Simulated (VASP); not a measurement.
Write the native input for VASP 6.6.1 that does the following.

```
Task                   : single point
Functional             : PBE
Potentials or basis    : VASP PAW PBE potentials, release 64 (K_sv)
Cutoff                 : 520 eV
k mesh                 : 8 × 8 × 3
Occupations            : fermi-dirac, width 0.1 eV
Spin                   : no spin polarisation
Dipole correction      : no
Further INCAR settings : ALGO = Normal; EDIFF = 1e-06; NBANDS = 26
```

The structure of K lies in POSCAR:

```
K
1.0
    4.5854600357      0.0000000000      0.0000000000
   -2.2927300178      3.9711248789      0.0000000000
    0.0000000000      0.0000000000     14.9027451160
K
4
Direct
    0.0000000000      0.0000000000      0.0000000000
    0.0000000000      0.0000000000      0.5000000000
    0.3333333333      0.6666666667      0.2500000000
    0.6666666667      0.3333333333      0.7500000000
```

This isn't the form of K at room conditions, which is bcc.

These files were run (other wordings do the same):

INCAR

```
PREC     = Accurate       # precision mode
ENCUT    = 520            # plane-wave cutoff, eV
EDIFF    = 1E-6           # SCF threshold, eV
ISMEAR   = -1             # smearing method
SIGMA    = 0.1            # smearing width, eV
LREAL    = False          # projectors in reciprocal space
LASPH    = True           # aspherical terms in the spheres
NELM     = 60             # most SCF steps
ALGO     = Normal         # electronic algorithm
ISIF     = 2              # what is computed and relaxed
LWAVE    = False          # write WAVECAR
LCHARG   = False          # write CHGCAR
GGA      = PE             # functional
NBANDS   = 26             # bands
```

KPOINTS

```
regular mesh
0
Gamma
  8 8 3
```

Potentials or basis: VASP PAW PBE potentials, release 64 (K_sv).

Launch:

```console
$ cat potpaw_PBE.64/K_sv/POTCAR > POTCAR
$ mpirun -np 1 vasp_std > vasp.out
```

It gave:

| Quantity | Value |
| --- | --- |
| Pressure | 0.4 GPa |
| Band gap on the k mesh | zero (bands 18 and 19 overlap by 2.15 eV) |

Wall time 62 s on 1 thread of Intel(R) Xeon(R) 6975P-C (Granite Rapids), on a shared host, peak memory 0.4 GiB.
